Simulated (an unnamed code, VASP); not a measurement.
**One calculation of AlAs2Os2, two programs**

```
Al As Os
1.0
    -1.91730    1.91730    5.80228
     1.91730   -1.91730    5.80228
     1.91730    1.91730   -5.80228
Al As Os
1 2 2
Direct
  0.00000 0.00000 0.00000
  0.25000 0.75000 0.50000
  0.75000 0.25000 0.50000
  0.61159 0.61159 0.00000
  0.38841 0.38841 0.00000
```

Alike in both runs: functional PBE; k mesh 6 × 6 × 6; occupations gaussian, width 0.1 eV; no spin polarisation.

The unnamed code relaxed the structure, and its values are those at the end. VASP's run is a single point on that final structure, the one shown.

|  | VASP | unnamed code |
| --- | --- | --- |
| version | VASP 6.6.1 | unnamed code |
| potentials or method | VASP PAW PBE potentials, release 64 (Al, As, Os) | scalar-relativistic, plane waves, PAW |
| plane-wave cutoff (eV) | 520 | 420 |
| valence electrons in the cell | 29 | 65 |

```csv
,VASP,unnamed code,unnamed code less VASP
gap on the k mesh at the Fermi level (eV),none,none,-
pressure (GPa),0.3,-0.1,-0.40
rms of the force components (eV/Å),0.019,0.001,-0.0175
```

A gap of «none» marks a metal or a gap that the smearing closes. The functional is the same, so the differences come from potentials, cutoffs and numerics. VASP's potentials hold 29 valence electrons a cell and the unnamed code's 65, so a difference there can come from the potentials and not from the codes.

The k mesh is coarse, so the values compare programs but aren't converged. Neither program's run includes spin-orbit coupling.

How long it took:

- unnamed code: 20 s of wall time on 1 thread of an Intel Xeon 6975P-C (Granite Rapids), started by `dft run input.yaml --threads 1 --pin off --max-ram 2560MiB --backend cpu --events-out ev --progress --plain --runs-dir out`.

Each run was timed once on a shared host, so it is rough. The unnamed code's time covers its whole relaxation, of 7 steps. The unnamed code was a development build. These times show the scale of the cost.
